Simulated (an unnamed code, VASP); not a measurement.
**One calculation of MgS, two programs**

File INCAR:

```
ALGO     = Normal         # electronic algorithm
EDIFF    = 1E-6           # SCF threshold, eV
ENCUT    = 600            # plane-wave cutoff, eV
GGA      = CA             # functional
GGA_COMPAT= F            
ISIF     = 2              # what is computed and relaxed
ISMEAR   = 0              # smearing method
LASPH    = T              # aspherical terms in the spheres
LCHARG   = T              # write CHGCAR
LELF     = T              # ELF
LREAL    = F              # projectors in reciprocal space
LVHAR    = T            
LWAVE    = F              # write WAVECAR
NBANDS   = 11             # bands
NELM     = 120            # most SCF steps
PREC     = Accurate       # precision mode
SIGMA    = 0.02           # smearing width, eV
```

KPOINTS

```
k-points
0
Gamma
  8 8 8
```

Contents of POSCAR:

```
MgS
1.0
    0.0000000000      2.7969475118      2.7969475118
    2.7969475118      0.0000000000      2.7969475118
    2.7969475118      2.7969475118      0.0000000000
Mg S
1 1
Direct
    0.0000000000      0.0000000000      0.0000000000
    0.2500000000      0.2500000000      0.2500000000
```

Input for the unnamed code:

```yaml
crystal:
  lattice:
    - [0.0, 2.7969475118, 2.7969475118]
    - [2.7969475118, 0.0, 2.7969475118]
    - [2.7969475118, 2.7969475118, 0.0]
  atoms:
    - { symbol: Mg, position: [0.0, 0.0, 0.0] }
    - { symbol: S, position: [0.25, 0.25, 0.25] }
basis:
  ecutwfc: 420
kpoints:
  mp_grid: { grid: [8, 8, 8] }
  band_path:
    path:
      - [[0.0, 0.0, 0.0], [-0.5, -0.5, 0.0], [-0.375, -0.375, 0.25]]
      - [[-0.375, 0.0, 0.375], [0.0, 0.0, 0.0], [0.0, 0.0, 0.5], [-0.5, -0.25, 0.25], [-0.5, -0.5, 0.0]]
    npoints: 10
hamiltonian:
  xc: lda
  pseudopotentials: { kind: paw, paw: { folder: soft_1 } }
scf:
  occupations: { method: gaussian, width: 0.02 }
  n_extra_bands: 7
output:
  forces: true
  stress: true
  eigenvalues: true
  write_density: true
  write_potential: true
  elf: true
  volumetric_format: npy
```

Alike in both runs: task single point; functional LDA; k mesh 8 × 8 × 8; occupations gaussian, width 0.02 eV; no spin polarisation.

```csv
,VASP,unnamed code
version,VASP 6.6.1,unnamed code
potentials or method,"VASP PAW LDA potentials, release 64 (Mg, S), cutoff 600 eV","scalar-relativistic, plane waves, PAW"
valence electrons in the cell,8,16
```

|  | VASP | unnamed code | unnamed code less VASP |
| --- | --- | --- | --- |
| gap on the k mesh at the Fermi level (eV) | 3.38 | 3.36 | -0.012 |
| least direct gap on the mesh (eV) | 3.38 | 3.36 | -0.012 |
| pressure (GPa) | -0.3 | 0.0 | +0.32 |

LDA's correlation is that of Perdew and Zunger in VASP and of Perdew and Wang (1992) in the unnamed code. VASP's potentials hold 8 valence electrons a cell and the unnamed code's 16, so a difference there can come from the potentials and not from the codes.

How long it took:

- unnamed code: 1.8 s of wall time on 4 threads of an Intel Xeon Platinum 8259CL (Skylake/Cascade Lake), started by `dft run input.yaml --threads 4 --pin off --max-ram 12288MiB --backend cpu --events-out ev --progress --plain --runs-dir out`.

Each time is that of a single run on a shared host, so it is rough. A run may also have computed things that aren't shown. The unnamed code was a development build. These times show the scale of the cost.
